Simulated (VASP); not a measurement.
Input of a VASP 6.6.1 run:

File POSCAR:

```
Mn
1.0
    0.0000000000      1.7203332519      1.7203332519
    1.7203332519      0.0000000000      1.7203332519
    1.7203332519      1.7203332519      0.0000000000
Mn
1
Direct
    0.0000000000      0.0000000000      0.0000000000
```

INCAR.step1

```
SYSTEM = Mn
PREC = Accurate
ENCUT = 520
EDIFF = 1E-5
ISMEAR = -1
SIGMA = 0.1
LREAL = .FALSE.
LASPH = .TRUE.
NELM = 100
ALGO = Normal
ISIF = 2
LWAVE = .TRUE.
GGA = PE
NBANDS = 12
```

The input INCAR.step2:

```
SYSTEM = Mn
PREC = Accurate
ENCUT = 520
EDIFF = 1E-6
ISMEAR = -1
SIGMA = 0.1
LREAL = .FALSE.
LASPH = .TRUE.
NELM = 100
ALGO = Normal
ISIF = 2
LWAVE = .FALSE.
LCHARG = .TRUE.
GGA = PE
LHFCALC = .TRUE.
HFSCREEN = 0.2079
PRECFOCK = Normal
LELF = .TRUE.
LVHAR = .TRUE.
ISTART = 1
NBANDS = 12
```

KPOINTS

```
Automatic mesh
0
G
  6 6 6
  0 0 0
```

Potentials or basis: VASP PAW PBE potentials, release 64 (Mn_pv).

The run is started by

```console
$ cat potpaw_PBE.64/Mn_pv/POTCAR > POTCAR
$ cp INCAR.step1 INCAR
$ mpirun -np 1 vasp_std > vasp.out
$ cp INCAR.step2 INCAR
$ mpirun -np 1 vasp_std > vasp.out
```

(1) What does it give for the pressure?

Answers

(1) 1.7 GPa.

Caveat: the k points lie up to 0.53 Å⁻¹ apart; the PAW data sets were made with another functional, which shifts forces and pressure a little; the run has no spin polarisation.

Run time: the HSE06 single point behind this took 10 min on one MPI rank of AMD EPYC 7R43 (Zen 3). The host was shared, so the time is rough.
